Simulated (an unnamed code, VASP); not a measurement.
Two plane-wave programs on Ag

```
CELL_PARAMETERS angstrom
0.00000 1.87965 2.12482
1.87965 0.00000 2.12482
1.87965 1.87965 0.00000
ATOMIC_POSITIONS crystal
Ag 0.00000 0.00000 0.00000
```

Change from the starting cell: strain -0.080 along x and y, +0.040 along z, atoms carried along.

Alike in both runs: task single point; functional r2SCAN; k mesh 20 × 20 × 20; occupations gaussian, width 0.15 eV; no spin polarisation.

```csv
,VASP,unnamed code
version,VASP 6.6.1,unnamed code
potentials or method,"VASP PAW PBE potentials, release 64 (Ag)","scalar-relativistic, plane waves, PAW"
plane-wave cutoff (eV),520,500
valence electrons in the cell,11,19
```

The unnamed code gave:

```
gap on the k mesh at the Fermi level (eV)                     : none
pressure (GPa)                                                : 22.7
traceless stress, the component that is largest in VASP (GPa) : -7.04
```

Q: Which values does VASP return?

A: gap on the k mesh at the Fermi level (eV): none; pressure (GPa): 23.2; traceless stress, the component that is largest in VASP (GPa): -7.14.

VASP's potentials were made for PBE, not for r2SCAN. A gap of «none» marks a metal or a gap that the smearing closes. With one functional, cell and mesh, what is left measures potentials, basis and numerics. VASP's potentials hold 11 valence electrons a cell and the unnamed code's 19, so a difference there can come from the potentials and not from the codes.

Time and hardware:

- unnamed code: 11 s of wall time on 1 thread of an Intel Xeon Platinum 8488C (Sapphire Rapids), started by `dft run input.yaml --threads 1 --pin off --max-ram 2560MiB --backend cpu --events-out ev --progress --plain --runs-dir out`.

Each time is that of a single run on a shared host, so it is rough. A time includes anything else that the run computed. The unnamed code was a development build. These times show the scale of the cost.
